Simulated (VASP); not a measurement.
Al16NiN16 (a cell with a defect): relaxation of the atoms with PBE

The system is Al16NiN16 (a cell with a defect).

```
Al N Ni
1.0
     6.25951    0.00000    0.00000
    -3.12976    5.42090    0.00000
     0.00000    0.00000   10.03481
Al N Ni
16 16 1
Direct
  0.33333 0.16667 0.24962
  0.17695 0.35220 0.50594
  0.33586 0.16792 0.74744
  0.16667 0.33333 0.99962
  0.33449 0.66726 0.24239
  0.17693 0.82476 0.50593
  0.33449 0.66723 0.75367
  0.16667 0.83333 0.99962
  0.83333 0.16667 0.24962
  0.66775 0.33388 0.49890
  0.83379 0.16793 0.74740
  0.66780 0.33390 0.99388
  0.83333 0.66667 0.24962
  0.64951 0.82476 0.50597
  0.83378 0.66582 0.74741
  0.66667 0.83333 0.99962
  0.33333 0.16667 0.44038
  0.16667 0.33333 0.19038
  0.33433 0.16716 0.93923
  0.16950 0.33724 0.69547
  0.33448 0.66725 0.43697
  0.16667 0.83333 0.19038
  0.33447 0.66724 0.94192
  0.16949 0.83223 0.69547
  0.83333 0.16667 0.44038
  0.66781 0.33391 0.18590
  0.83454 0.16719 0.93919
  0.66779 0.33387 0.69253
  0.83333 0.66667 0.44038
  0.66667 0.83333 0.19038
  0.83452 0.66733 0.93920
  0.66448 0.83223 0.69549
  0.00000 0.00000 0.09500
```

* Program: VASP 6.6.1
* Task: relaxation of the atoms
* Functional: PBE
* Potentials or basis: VASP PAW PBE potentials, release 64 (Al, N, Ni)
* Cutoff: 520 eV
* k mesh: 1 × 1 × 1
* Occupations: fermi-dirac, width 0.01 eV
* Spin: no spin polarisation
* Dipole correction: no
* Further INCAR settings: LREAL = Auto; ALGO = Normal; EDIFF = 1e-07; IBRION = 2; EDIFFG = -0.02; NSW = 90

The energy gained by relaxing is 83.6 meV/atom. The ionic steps are 18. The pressure after relaxing is 6.9 GPa. The largest force after relaxing is 0.016 eV/Å and the band gap on the k mesh is 2.09 eV.

Forces on the atoms (eV/Å):
```
Al  -0.003 -0.002 -0.003
Al   0.000 -0.001 -0.006
Al  -0.001  0.000  0.002
Al  -0.001  0.014  0.003
Al   0.005  0.003  0.005
Al  -0.001  0.001 -0.006
Al   0.000  0.000  0.006
Al   0.011 -0.007  0.003
Al   0.005 -0.002 -0.004
Al   0.001  0.001 -0.012
Al  -0.002  0.000  0.002
Al   0.000  0.000 -0.006
Al   0.001  0.005 -0.004
Al   0.002  0.001 -0.006
Al  -0.001 -0.002  0.002
Al  -0.013 -0.007  0.004
N    0.002  0.001  0.011
N    0.001 -0.015  0.003
N    0.000  0.000 -0.008
N   -0.001 -0.007 -0.002
N   -0.003 -0.002  0.005
N   -0.012  0.009  0.003
N    0.001  0.000  0.006
N   -0.006  0.003 -0.002
N   -0.004  0.002  0.011
N    0.000  0.000  0.002
N    0.000  0.001 -0.009
N   -0.002 -0.001 -0.007
N    0.000 -0.004  0.011
N    0.011  0.006  0.003
N    0.001  0.000 -0.009
N    0.005  0.003 -0.002
Ni   0.002  0.001  0.006
```

Stress tensor (GPa, compression positive):
```
11.87  0.00 -0.01
 0.00 11.87  0.00
-0.01  0.00 -3.04
```

The path:
| step | energy change (eV) | largest force (eV/Å) | pressure (GPa) |
| --- | --- | --- | --- |
| 1 | 0.0000 | 4.8581 | 8.24 |
| 2 | -1.2006 | 4.8766 | 7.12 |
| 3 | -1.6841 | 2.5401 | 6.70 |
| 4 | -2.4092 | 1.7827 | 6.63 |
| 5 | -2.4601 | 1.4134 | 6.74 |
| 6 | -2.6661 | 0.7514 | 6.94 |
| 7 | -2.6756 | 0.5736 | 6.87 |
| 8 | -2.7330 | 0.2588 | 6.90 |
| 9 | -2.7330 | 0.2573 | 6.90 |
| 10 | -2.7468 | 0.2337 | 6.90 |
| 11 | -2.7470 | 0.2352 | 6.90 |
| 12 | -2.7541 | 0.0787 | 6.90 |
| 13 | -2.7549 | 0.1184 | 6.90 |
| 14 | -2.7574 | 0.0871 | 6.90 |
| 15 | -2.7574 | 0.0902 | 6.90 |
| 16 | -2.7584 | 0.0410 | 6.90 |
| 17 | -2.7584 | 0.0291 | 6.90 |
| 18 | -2.7586 | 0.0156 | 6.90 |

Final structure:
```
Al N Ni
1.0
     6.25951    0.00000    0.00000
    -3.12976    5.42090    0.00000
     0.00000    0.00000   10.03481
Al N Ni
16 16 1
Direct
  0.35215 0.17607 0.25550
  0.16811 0.33509 0.49702
  0.33389 0.16694 0.74454
  0.16861 0.33609 0.99139
  0.33383 0.66691 0.24841
  0.16811 0.83301 0.49702
  0.33411 0.66705 0.74337
  0.16861 0.83252 0.99139
  0.82474 0.17605 0.25556
  0.66741 0.33370 0.50337
  0.83423 0.16692 0.74452
  0.66742 0.33371 0.99214
  0.82474 0.64869 0.25556
  0.66594 0.83297 0.49702
  0.83423 0.66729 0.74452
  0.66496 0.83248 0.99137
  0.33738 0.16869 0.44498
  0.17446 0.34808 0.19379
  0.33692 0.16846 0.93467
  0.16740 0.33360 0.68881
  0.33402 0.66701 0.44203
  0.17446 0.82638 0.19379
  0.33404 0.66702 0.93530
  0.16740 0.83380 0.68881
  0.83239 0.16867 0.44502
  0.66726 0.33363 0.18662
  0.83266 0.16842 0.93466
  0.66747 0.33373 0.69164
  0.83239 0.66371 0.44502
  0.65274 0.82637 0.19389
  0.83266 0.66423 0.93466
  0.66754 0.83377 0.68881
  0.00048 0.00024 0.15007
```

Levels at points of the mesh, in eV from the valence-band top:
```
           k point  band 65  band 66  band 67  band 68  band 69  band 70  band 71  band 72  band 73  band 74
(0.00, 0.00, 0.00)    -1.19    -0.98    -0.98     0.00     0.00     2.09     2.65     3.36     3.37     3.38
```

It took 31 min on 1 thread of Intel Xeon 8259CL (shared host), peak memory 0.48 GiB.

Caveat: the k points lie up to 1.16 Å⁻¹ apart. Spin polarisation is off, so any magnetic state and its effect on volume and gap are missing.
